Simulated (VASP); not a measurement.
Wanted: the native input for a VASP 6.6.1 run.

* Task: electric field gradients
* Functional: PBE
* Potentials or basis: VASP PAW PBE potentials, release 64 (Cd)
* Cutoff: 520 eV
* k mesh: 9 × 9 × 9
* Occupations: fermi-dirac, width 0.08 eV
* Spin: no spin polarisation
* Dipole correction: no
* Further INCAR settings: ALGO = Normal; EDIFF = 1e-08; NBANDS = 19

The structure of Cd lies in POSCAR:

```
Cd
1.0
    0.0000000000      3.3119314265      3.3119314265
    3.3119314265      0.0000000000      3.3119314265
    3.3119314265      3.3119314265      0.0000000000
Cd
2
Direct
    0.0000000000      0.0000000000      0.0000000000
    0.2500000000      0.2500000000      0.2500000000
```

This cell differs from its parent crystal: volume scaled by 0.975.

One way to write it, as run:

INCAR

```
SYSTEM = Cd
PREC = Accurate ; ENCUT = 520
EDIFF = 1E-8 ; ISMEAR = -1
SIGMA = 0.08 ; LREAL = .FALSE.
LASPH = .TRUE. ; NELM = 60
ALGO = Normal ; ISIF = 2
LWAVE = .FALSE. ; LCHARG = .FALSE.
GGA = PE ; LEFG = .TRUE.
NBANDS = 19
```

KPOINTS

```
Automatic mesh
0
G
  9 9 9
  0 0 0
```

Potentials or basis: VASP PAW PBE potentials, release 64 (Cd).

Run with:

```console
$ cat potpaw_PBE.64/Cd/POTCAR > POTCAR
$ mpirun -np 1 vasp_std > vasp.out
```

Results of the run:

```json
{"Pressure": "0.5 GPa", "Band gap on the k mesh": "zero (band 12 reaches 4.55 eV, above the bottom of band 13 at -0.23 eV)"}
```

Caveat: without QUAD_EFG the Cq values of the log hold for a quadrupole moment of 1 mb, not for the nuclei.

Wall time 38 s on 1 thread of Intel(R) Xeon(R) Platinum 8488C (Sapphire Rapids) (shared host), peak memory 0.21 GiB.
